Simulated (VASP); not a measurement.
# Rh (Fm-3m) in VASP: notebook

The runs below take Rh through single point, with PBEsol, r2SCAN.

All numbers are computed with VASP 6.6.1; they aren't measurements. Logs are shortened: lines on timing, memory, paths and dates and some standing lists are left out, and cuts for length are marked.

### 1 The cell of the first run

Symmetry: Fm-3m, No. 225, cubic system. The conventional cell has a = 3.780 Å, b = 3.780 Å, c = 3.780 Å, α = 90.00°, β = 90.00°, γ = 90.00°. Rh (site symmetry m-3m) has 12 Rh at 2.67 Å within 3.5 Å.

### 2 Single point, PBEsol

Input file INCAR:

```
PREC     = Accurate       # precision mode
ENCUT    = 520            # plane-wave cutoff, eV
EDIFF    = 1E-6           # SCF threshold, eV
ISMEAR   = 0              # smearing method
SIGMA    = 0.1            # smearing width, eV
LREAL    = False          # projectors in reciprocal space
LASPH    = True           # aspherical terms in the spheres
NELM     = 60             # most SCF steps
ALGO     = Fast           # electronic algorithm
ISIF     = 2              # what is computed and relaxed
LWAVE    = False          # write WAVECAR
LCHARG   = False          # write CHGCAR
GGA      = PS             # functional
NBANDS   = 14             # bands
```

Input file KPOINTS:

```
regular mesh
0
Gamma
  18 18 18
```

Input file POSCAR:

```
Rh
1.0
    0.0000000000      1.8899900488      1.8899900488
    1.8899900488      0.0000000000      1.8899900488
    1.8899900488      1.8899900488      0.0000000000
Rh
1
Direct
    0.0000000000      0.0000000000      0.0000000000
```

Potentials or basis: VASP PAW PBE potentials, release 64 (Rh_pv).

Command:

```sh
cat potpaw_PBE.64/Rh_pv/POTCAR > POTCAR
mpirun -np 1 vasp_std > vasp.out
```

OUTCAR:

```text
PREC = Accurate
   ENCUT = 520
   EDIFF = 1E-6
   ISMEAR = 0
   LREAL = False
   LASPH = True
   NELM = 60
   ISIF = 2
   GGA = PS

 ion  position               nearest neighbor table
   1  0.000  0.000  0.000-

  LATTYP: Found a face centered cubic cell.
 ALAT       =     3.7799800976

  Lattice vectors:

 A1 = (   0.0000000000,   1.8899900488,   1.8899900488)
 A2 = (   1.8899900488,   0.0000000000,   1.8899900488)
 A3 = (   1.8899900488,   1.8899900488,   0.0000000000)

Analysis of symmetry for initial positions (statically):
=====================================================================
 Subroutine PRICEL returns:
 Original cell was already a primitive cell.

 Routine SETGRP: Setting up the symmetry group for a
 face centered cubic supercell.

 Subroutine GETGRP returns: Found 48 space group operations
 (whereof 48 operations were pure point group operations)
 out of a pool of 48 trial point group operations.

The static configuration has the point symmetry O_h .

Analysis of symmetry for dynamics (positions and initial velocities):
=====================================================================
 Subroutine PRICEL returns:
 Original cell was already a primitive cell.

 Routine SETGRP: Setting up the symmetry group for a
 face centered cubic supercell.

 Subroutine GETGRP returns: Found 48 space group operations
 (whereof 48 operations were pure point group operations)
 out of a pool of 48 trial point group operations.

The dynamic configuration has the point symmetry O_h .

 Subroutine INISYM returns: Found 48 space group operations
 (whereof 48 operations are pure point group operations),
 and found     1 'primitive' translations

----------------------------------------------------------------------------------------

                                     Primitive cell

  volume of cell :      13.5023

  direct lattice vectors                    reciprocal lattice vectors
     0.000000000  1.889990049  1.889990049    -0.264551657  0.264551657  0.264551657
     1.889990049  0.000000000  1.889990049     0.264551657 -0.264551657  0.264551657
     1.889990049  1.889990049  0.000000000     0.264551657  0.264551657 -0.264551657

  length of vectors
     2.672849560  2.672849560  2.672849560     0.458216912  0.458216912  0.458216912

  position of ions in fractional coordinates (direct lattice)
     0.000000000  0.000000000  0.000000000

  ion indices of the primitive-cell ions
   primitive index   ion index
                 1           1

----------------------------------------------------------------------------------------

 KPOINTS: regular mesh

Automatic generation of k-mesh.
 Grid dimensions read from file:
 generate k-points for:   18   18   18

 Generating k-lattice:

  Cartesian coordinates                     Fractional coordinates (reciprocal lattice)
    -0.014697314  0.014697314  0.014697314     0.055555556  0.000000000  0.000000000
     0.014697314 -0.014697314  0.014697314     0.000000000  0.055555556  0.000000000
     0.014697314  0.014697314 -0.014697314     0.000000000  0.000000000  0.055555556

  Length of vectors
     0.025456495  0.025456495  0.025456495

  Shift w.r.t. Gamma in fractional coordinates (k-lattice)
     0.000000000  0.000000000  0.000000000

 Subroutine IBZKPT returns following result:
 ===========================================

 Found    195 irreducible k-points:

 Following reciprocal coordinates:
            Coordinates               Weight
  0.000000  0.000000  0.000000      1.000000
  0.055556  0.000000  0.000000      8.000000
  0.111111  0.000000  0.000000      8.000000
  0.166667  0.000000  0.000000      8.000000
  0.222222  0.000000  0.000000      8.000000
  0.277778  0.000000  0.000000      8.000000
[... 16 lines left out ...]
 -0.277778  0.055556  0.000000     24.000000
 -0.222222  0.055556  0.000000     24.000000
 [... further k-points ...]
   k-points           NKPTS =    195   k-points in BZ     NKDIM =    195   number of bands    NBANDS=     14
   number of dos      NEDOS =    301   number of ions     NIONS =      1
   total plane-waves  NPLWV =   8000
   dimension x,y,z NGX =    20 NGY =   20 NGZ =   20
   dimension x,y,z NGXF=    40 NGYF=   40 NGZF=   40
   ions per type =               1
   NGX,Y,Z   is equivalent  to a cutoff of  12.44, 12.44, 12.44 a.u.
   NGXF,Y,Z  is equivalent  to a cutoff of  24.88, 24.88, 24.88 a.u.
 SYSTEM =  unknown system
   PREC   = accura    normal or accurate (medium, high low for compatibility)
   ISTART =      0    job   : 0-new  1-cont  2-samecut
   ICHARG =      2    charge: 1-file 2-atom 10-const
   ISPIN  =      1    spin polarized calculation?
   LNONCOLLINEAR =      F non collinear calculations
   LSORBIT =      F    spin-orbit coupling
   LASPH  =      T    aspherical Exc in radial PAW
   ENCUT  =  520.0 eV  38.22 Ry    6.18 a.u.   4.97  4.97  4.97*2*pi/ulx,y,z
   NELM   =     60;   NELMIN=  2; NELMDL= -5     # of ELM steps
   EDIFF  = 0.1E-05   stopping-criterion for ELM
   LREAL  =      F    real-space projection
   EDIFFG = 0.1E-04   stopping-criterion for IOM
   NSW    =      0    number of steps for IOM
   IBRION =     -1    ionic relax: 0-MD 1-quasi-New 2-CG
   NFREE  =      0    steps in history (QN), initial steepest desc. (CG)
   ISIF   =      2    stress and relaxation
   ISYM   =      2    0-nonsym 1-usesym 2-fastsym
   POTIM  = 0.5000    time-step for ionic-motion
   TEBEG  =    0.0;   TEEND  =   0.0 temperature during run
   PSTRESS=    0.0 pullay stress
   NELECT =      15.0000    total number of electrons
   NUPDOWN=      -1.0000    fix difference up-down
   EMIN   =  10.00;   EMAX   =-10.00  energy-range for DOS
   EFERMI =   0.00;   METHOD = LEGACY
   ISMEAR =     0;   SIGMA  =   0.10  broadening in eV -4-tet -1-fermi 0-gaus
   EFERMI_NEDOS =   21; number of points for ismear=-14 and -15
   IALGO  =     68    algorithm
   IMIX   =      4    mixing-type and parameters
     AMIX     =   0.40;   BMIX     =  1.00
     AMIX_MAG =   1.60;   BMIX_MAG =  1.00
  volume/ion in A,a.u.               =      13.50        91.12
  Fermi-wavevector in a.u.,A,eV,Ry     =   1.695518  3.204064 39.113773  2.874781
  Thomas-Fermi vector in A             =   2.776547
   LORBIT       =      0    0 simple, 1 ext, 2 COOP (PROOUT), +10 PAW based schemes
   GGA     = PS    functional components
   LHFCALC =     F    Hartree Fock is set to
   AEXX    =    0.0000 exact exchange contribution
   IVDW    =     0    specifies the selected vdW correction
   LEPSILON=     F    determine dielectric tensor
   LRPA    =     F    only Hartree local field effects (RPA)
 non-spin polarized calculation
 RMM-DIIS sequential band-by-band and
 Gauss-broadening in eV      SIGMA  =   0.10
  energy-cutoff  :      520.00
  volume of cell :       13.50
 maximum number of plane-waves:       375
   NGX =  9   NGY =  9   NGZ =  9

 number of electron      15.0000006 magnetization

 Free energy of the ion-electron system (eV)
  ---------------------------------------------------
  ext. energy  EPLUGINS =         0.00000000
  ---------------------------------------------------
  free energy    TOTEN  =        -8.14121144 eV

  energy without entropy =       -8.13462220  energy(sigma->0) =       -8.13791682

 E-fermi :  12.0975     XC(G=0): -14.3357

 val. band max:       12.0907533112   @ k =   0.5000   0.2222   0.1111
 cond. band min:      12.1003564430   @ k =   0.5000   0.3889   0.0556
 fundamental gap:      0.0096031318
 Fermi energy:        12.0974764818

 k-point     1 :       0.0000    0.0000    0.0000
  band No.  band energies     occupation
      1     -34.2803      2.00000
      2     -34.2803      2.00000
      3     -34.2803      2.00000
      4       3.9013      2.00000
      5       8.9038      2.00000
      6       8.9038      2.00000
      7       8.9038      2.00000
      8      11.0766      2.00000
      9      11.0766      2.00000
     10      28.0096      0.00000
     11      32.3938      0.00000
     12      33.5633      0.00000
     13      33.5633      0.00000
     14      33.5633      0.00000

 k-point     2 :       0.0556    0.0000    0.0000
  band No.  band energies     occupation
      1     -34.3048      2.00000
      2     -34.2836      2.00000
      3     -34.2836      2.00000
      4       4.0285      2.00000
      5       8.8459      2.00000
      6       8.9542      2.00000
      7       8.9542      2.00000
      8      11.0476      2.00000
      9      11.0476      2.00000
     10      28.1984      0.00000
     11      32.3908      0.00000
     12      32.8635      0.00000
     13      33.7518      0.00000
     14      33.7518      0.00000

 k-point     3 :       0.1111    0.0000    0.0000
  band No.  band energies     occupation
      1     -34.3751      2.00000
      2     -34.2930      2.00000
      3     -34.2930      2.00000
      4       4.3930      2.00000
      5       8.7011      2.00000
      6       9.0860      2.00000
      7       9.0860      2.00000
      8      10.9849      2.00000
      9      10.9849      2.00000
     10      28.7054      0.00000
     11      31.3978      0.00000
     12      32.3979      0.00000
     13      34.2993      0.00000
     14      34.2993      0.00000
[... 324 lines left out ...]
 k-point    23 :      -0.2778    0.0556    0.0000
  band No.  band energies     occupation
      1     -34.7901      2.00000
      2     -34.3767      2.00000
      3     -34.3424      2.00000
      4       6.0221      2.00000
      5       9.0368      2.00000
      6       9.2572      2.00000
      7       9.2590      2.00000
      8      11.2520      2.00000
      9      12.0364      1.61241
     10      25.8897      0.00000
     11      29.3561      0.00000
     12      32.3953      0.00000
     13      34.9054      0.00000
     14      37.3053      0.00000

 k-point    24 :      -0.2222    0.0556    0.0000
  band No.  band energies     occupation
      1     -34.6593      2.00000
      2     -34.3574      2.00000
      3     -34.3232      2.00000
      4       5.7628      2.00000
      5       8.5433      2.00000
      6       9.3087      2.00000
      7       9.3636      2.00000
      8      10.8690      2.00000
      9      11.5743      2.00000
     10      27.6220      0.00000
     11      29.8119      0.00000
     12      32.3951      0.00000
     13      35.1445      0.00000
     14      36.9739      0.00000

 [... further k-points ...]

------------------------ aborting loop because EDIFF is reached ----------------------------------------

  FORCE on cell =-STRESS in cart. coord.  units (eV):
  Direction    XX          YY          ZZ          XY          YZ          ZX
  --------------------------------------------------------------------------------------
  -------------------------------------------------------------------------------------
  Total       -0.0187003     -0.0187003     -0.0187003      0.0000000      0.0000000     -0.0000000
  in kB       -2.2189619     -2.2189619     -2.2189619      0.0000000      0.0000000     -0.0000000
  external PRESSURE =      -2.2189619 kB  Pullay stress =       0.0000000 kB

 VOLUME and BASIS-vectors are now :
 -----------------------------------------------------------------------------
  energy-cutoff  :      520.00
  volume of cell :       13.50
      direct lattice vectors                 reciprocal lattice vectors
     0.000000000  1.889990049  1.889990049    -0.264551657  0.264551657  0.264551657
     1.889990049  0.000000000  1.889990049     0.264551657 -0.264551657  0.264551657
     1.889990049  1.889990049  0.000000000     0.264551657  0.264551657 -0.264551657

 POSITION                                       TOTAL-FORCE (eV/Angst)
 -----------------------------------------------------------------------------------
      0.00000      0.00000      0.00000         0.000000      0.000000      0.000000
 -----------------------------------------------------------------------------------
    total drift:                                0.000000     -0.000000      0.000000

  FREE ENERGIE OF THE ION-ELECTRON SYSTEM (eV)
  ---------------------------------------------------
  free  energy   TOTEN  =        -8.1412114366 eV

  energy  without entropy=       -8.1346222006  energy(sigma->0) =       -8.13791682
```

Wall time 24 s (1 thread of Intel Xeon Platinum 8259CL at 2.50GHz (Skylake/Cascade Lake), shared host); peak memory 0.15 GiB.

What came out:

```yaml
Free_energy: -8.1412 eV
Pressure: -0.2 GPa
```

Caveat: the PAW data sets were made with another functional, which shifts forces and pressure a little.

[end of part 1 of 2]
